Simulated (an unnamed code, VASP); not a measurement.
**Two plane-wave programs on NaHF2**

```xyz
4
Lattice="1.7370 1.0029 4.5833 -1.7370 1.0029 4.5833 0.0000 -2.0057 4.5833" Properties=species:S:1:pos:R:3 pbc="T T T"
Na    0.0000    0.0000    0.0000
H    -0.0587    0.1368    6.8563
F     0.0000    0.0000    5.7420
F     0.0000    0.0000    8.0080
```

Change from the starting cell: one atom moved.

Alike in both runs: task single point; functional PBEsol; k mesh 9 × 9 × 9; occupations gaussian, width 0.02 eV; no spin polarisation.

```csv
,VASP,unnamed code
version,VASP 6.6.1,unnamed code
potentials or method,"VASP PAW PBE potentials, release 64 (Na_pv, H, F)","scalar-relativistic, plane waves, PAW"
plane-wave cutoff (eV),520,420
valence electrons in the cell,22,24
```

```csv
,VASP,unnamed code,unnamed code less VASP
gap on the k mesh at the Fermi level (eV),6.82,6.84,+0.022
least direct gap on the mesh (eV),6.83,6.85,+0.019
pressure (GPa),0.1,0.1,+0.03
"traceless stress, the component that is largest in VASP (GPa)",1.20,0.79,-0.407
rms of the force components (eV/Å),0.275,0.272,-0.0030
```

VASP's potentials were made for PBE, not for PBEsol. Atom by atom the forces differ by 0.027 eV/Å (rms over components). With one functional, cell and mesh, what is left measures potentials, basis and numerics. VASP's potentials hold 22 valence electrons a cell and the unnamed code's 24, so a difference there can come from the potentials and not from the codes.

Cost of the runs:

|  | VASP | unnamed code |
| --- | --- | --- |
| wall time | not given | 15 s |
| run on | 1 core | 1 thread |
| processor | virtual AMD Turin | Arm Neoverse V2 |
| launch command | `mpirun -np 1 vasp_std > vasp.out` | `dft run input.yaml --threads 1 --pin off --max-ram 2560MiB --backend cpu --events-out ev --progress --plain --runs-dir out` |

Each run was timed once on a shared host, so it is rough. A time includes anything else that the run computed. The unnamed code was a development build.
